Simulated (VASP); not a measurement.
Wanted: the native input for a VASP 6.6.1 run.

| Item | Value |
| --- | --- |
| Task | single point |
| Functional | r2SCAN |
| Potentials or basis | VASP PAW PBE potentials, release 64 (Sn_d, Se) |
| Cutoff | 520 eV |
| k mesh | 6 × 6 × 4 |
| Occupations | gaussian, width 0.05 eV |
| Spin | no spin polarisation |
| Dipole correction | no |
| Further INCAR settings | ALGO = Normal; EDIFF = 1e-06; NBANDS = 28 |

The system is SnSe, a slab with vacuum.

```xyz
4
Lattice="4.4139 0.0000 0.0000 0.0000 4.4139 0.0000 0.0000 0.0000 11.3204" Properties=species:S:1:pos:R:3 pbc="T T T"
Sn    2.2069    0.0000    4.2138
Sn    0.0000    2.2069    7.1066
Se    2.2069    0.0000    6.9738
Se    0.0000    2.2069    4.3466
```

This cell differs from its parent crystal: strain +0.030 along x and y, +0.030 along z.

These files were run (other wordings do the same):

POSCAR

```
SnSe
1.0
    4.4138872417      0.0000000000      0.0000000000
    0.0000000000      4.4138872417      0.0000000000
    0.0000000000      0.0000000000     11.3204128939
Sn Se
2 2
Direct
    0.5000000000      0.0000000000      0.3722291100
    0.0000000000      0.5000000000      0.6277708900
    0.5000000000      0.0000000000      0.6160394900
    0.0000000000      0.5000000000      0.3839605100
```

INCAR.step1

```
SYSTEM = SnSe
PREC     = Accurate       ! precision mode
ENCUT    = 520            ! plane-wave cutoff, eV
ISMEAR   = 0              ! smearing method
SIGMA    = 0.05           ! smearing width, eV
LREAL    = .FALSE.        ! projectors in reciprocal space
LASPH    = .TRUE.         ! aspherical terms in the spheres
NELM     = 80             ! most SCF steps
NBANDS   = 28             ! bands
GGA      = PE             ! functional
ALGO     = Normal         ! electronic algorithm
EDIFF    = 1E-4           ! SCF threshold, eV
LWAVE    = .TRUE.         ! write WAVECAR
LCHARG   = .FALSE.        ! write CHGCAR
```

INCAR.step2

```
SYSTEM = SnSe
PREC     = Accurate       ! precision mode
ENCUT    = 520            ! plane-wave cutoff, eV
EDIFF    = 1E-6           ! SCF threshold, eV
ISMEAR   = 0              ! smearing method
SIGMA    = 0.05           ! smearing width, eV
LREAL    = .FALSE.        ! projectors in reciprocal space
LASPH    = .TRUE.         ! aspherical terms in the spheres
NELM     = 80             ! most SCF steps
ALGO     = Normal         ! electronic algorithm
ISIF     = 2              ! what is computed and relaxed
LWAVE    = .FALSE.        ! write WAVECAR
LCHARG   = .FALSE.        ! write CHGCAR
METAGGA  = R2SCAN         ! meta-GGA
LMIXTAU  = .TRUE.       
NBANDS   = 28             ! bands
ISTART   = 1
```

KPOINTS

```
Automatic mesh
0
G
  6 6 4
  0 0 0
```

Potentials or basis: VASP PAW PBE potentials, release 64 (Sn_d, Se).

Launch:

```console
$ cat potpaw_PBE.64/Sn_d/POTCAR potpaw_PBE.64/Se/POTCAR > POTCAR
$ cp INCAR.step1 INCAR
$ mpirun -np 1 vasp_std > vasp.out
$ cp INCAR.step2 INCAR
$ mpirun -np 1 vasp_std > vasp.out
```

Results of the run:

- Largest force: 0.549 eV/Å
- Band gap on the k mesh: 1.82 eV (least direct gap 1.85 eV)

Caveat: the cell differs from its parent crystal (strain +0.030 along x and y, +0.030 along z); there is no dipole correction, which matters where the two faces differ; the PAW data sets were made with another functional, which shifts forces and pressure a little; spin-orbit coupling is left out, which moves the levels of the heavy elements.

Wall time 6.1 min on 1 thread of Intel(R) Xeon(R) Platinum 8559C (Emerald Rapids), with other jobs on the host, peak memory 0.46 GiB.
